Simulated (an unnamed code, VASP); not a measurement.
Given: the input of a run of VASP 6.6.1 on RbCl.

File INCAR:

```
PREC     = Accurate       # precision mode
ENCUT    = 500            # plane-wave cutoff, eV
EDIFF    = 1E-6           # SCF threshold, eV
ISMEAR   = -1             # smearing method
SIGMA    = 0.05           # smearing width, eV
LREAL    = F              # projectors in reciprocal space
LASPH    = T              # aspherical terms in the spheres
NELM     = 120            # most SCF steps
ALGO     = Normal         # electronic algorithm
ISIF     = 2              # what is computed and relaxed
LWAVE    = F              # write WAVECAR
LCHARG   = F              # write CHGCAR
GGA      = PE             # functional
NBANDS   = 15             # bands
GGA_COMPAT= F
```

Contents of KPOINTS:

```
Automatic mesh
0
Gamma
  7 7 7
```

POSCAR

```
RbCl
1.0
    0.0000000000      3.3382123806      3.3382123806
    3.3382123806      0.0000000000      3.3382123806
    3.3382123806      3.3382123806      0.0000000000
Rb Cl
1 1
Direct
    0.0000000000      0.0000000000      0.0000000000
    0.5000000000      0.5000000000      0.5000000000
```

Potentials or basis: VASP PAW PBE potentials, release 64 (Rb_sv, Cl).

The run is started by

```sh
$ cat potpaw_PBE.64/Rb_sv/POTCAR potpaw_PBE.64/Cl/POTCAR > POTCAR
$ mpirun -np 1 vasp_std > vasp.out
```

**Question.** Set up the same calculation for the unnamed code. Potentials there: all-electron LAPW, scalar-relativistic.

**Answer.** As run (the cutoff follows the program's own potentials):

The input input.yaml:

```yaml
crystal:
  lattice:
    - [0.0, 3.3382123806, 3.3382123806]
    - [3.3382123806, 0.0, 3.3382123806]
    - [3.3382123806, 3.3382123806, 0.0]
  atoms:
    - { symbol: Rb, position: [0.0, 0.0, 0.0] }
    - { symbol: Cl, position: [0.5, 0.5, 0.5] }
kpoints:
  mp_grid: { grid: [7, 7, 7] }
scf:
  occupations: { method: fermi_dirac, width: 0.05 }
hamiltonian:
  xc: pbe
  pseudopotentials: { kind: all_electron, lapw: { basis_error: 0.0005 } }
output:
  forces: true
  stress: true
  eigenvalues: true
```

Potentials or basis: all-electron LAPW, scalar-relativistic.

Launch:

```console
$ dft run input.yaml --threads 1 --pin off --max-ram 2560MiB --backend cpu --events-out ev --progress --plain --runs-dir out
```

Both were run:

|  | VASP | unnamed code | unnamed code less VASP |
| --- | --- | --- | --- |
| gap on the k mesh at the Fermi level (eV) | 4.86 | 4.87 | +0.002 |
| least direct gap on the mesh (eV) | 4.86 | 4.87 | +0.002 |
| pressure (GPa) | 0.1 | 0.1 | +0.01 |

The unnamed code ran all-electron here, and VASP with PAW potentials.

Time and hardware:

|  | VASP | unnamed code |
| --- | --- | --- |
| wall time | not given | 3.3 s |
| run on | 1 core | 1 thread |
| processor | AMD EPYC 7R13 | Arm Neoverse V2 |
| launch command | `mpirun -np 1 vasp_std > vasp.out` | `dft run input.yaml --threads 1 --pin off --max-ram 2560MiB --backend cpu --events-out ev --progress --plain --runs-dir out` |

Each run was timed once on a shared host, so it is rough. A time includes anything else that the run computed. The unnamed code was a development build.
